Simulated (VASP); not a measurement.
Ca, 1 atom in the cell. The structure is cubic, space group Fm-3m (No. 225). Conventional cell: a = 5.338 Å, b = 5.338 Å, c = 5.338 Å, α = 90.00°, β = 90.00°, γ = 90.00°. Ca (site symmetry m-3m) has 12 Ca at 3.77 Å within 5.0 Å. 

```yaml
Program: VASP 6.6.1
Task: single point
Functional: LDA
Potentials_or_basis: VASP PAW LDA potentials, release 64 (Ca_sv)
Cutoff: 500 eV
k_mesh: 14 × 14 × 14
Occupations: gaussian, width 0.05 eV
Spin: no spin polarisation
Dipole_correction: no
Further_INCAR_settings: ALGO = Normal; EDIFF = 1e-06; NBANDS = 11
```

Potentials or basis: VASP PAW LDA potentials, release 64 (Ca_sv).

Command:

```sh
$ cat potpaw_LDA.64/Ca_sv/POTCAR > POTCAR
$ mpirun -np 1 vasp_std > vasp.out
```

Hardware: 1 thread of Intel Xeon 8481C (shared host).

Problem. How long does it take, and how much memory?

Solution. Wall time 17 s on 1 thread of Intel Xeon 8481C (shared host), peak memory 0.17 GiB. Counts: scf iterations 10, k points 104.
